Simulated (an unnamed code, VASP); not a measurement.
# Two plane-wave programs on Y4I

```
Y I
1.0
     5.31824    0.00000    0.00000
     0.00000    5.31824    0.00000
     0.00000    0.00000    5.31824
Y I
4 1
Direct
  0.00000 0.50000 0.50000
  0.50000 0.00000 0.50000
  0.50000 0.50000 0.00000
  0.00000 0.00000 0.00000
  0.50000 0.50000 0.50000
```

Alike in both runs: task relaxation of cell and atoms; functional PBE; k mesh 4 × 4 × 4; occupations gaussian, width 0.1 eV; no spin polarisation.

|  | VASP | unnamed code |
| --- | --- | --- |
| version | VASP 6.6.1 | unnamed code |
| potentials or method | VASP PAW PBE potentials, release 64 (Y_sv, I) | scalar-relativistic, plane waves, PAW |
| plane-wave cutoff (eV) | 600 | 420 |
| valence electrons in the cell | 51 | 61 |

The unnamed code gave:

- gap on the k mesh at the Fermi level, each at its own relaxed structure (eV): none
- relaxed volume (Å³/atom): 36.28
- relaxed length of the cell vector where the two differ most in proportion (Å): 5.661

**Question.** What did VASP give for the same quantities?

**Answer.** gap on the k mesh at the Fermi level, each at its own relaxed structure (eV): none; relaxed volume (Å³/atom): 36.29; relaxed length of the cell vector where the two differ most in proportion (Å): 5.661.

A gap of «none» marks a metal or a gap that the smearing closes. VASP's potentials hold 51 valence electrons a cell and the unnamed code's 61, so a difference there can come from the potentials and not from the codes.

Neither program's run includes spin-orbit coupling. Noted on VASP's run: the volume moved by over 15 %.

How long it took:

- unnamed code: 43 s of wall time on 1 thread of an Intel Xeon at 2.5 GHz (Skylake/Cascade Lake), started by `dft run input.yaml --threads 1 --pin off --max-ram 2560MiB --backend cpu --events-out ev --progress --plain --runs-dir out`.

Each run was timed once on a host shared with other jobs, which can slow it. The unnamed code's time covers its whole relaxation, of 5 steps. The unnamed code was a development build.
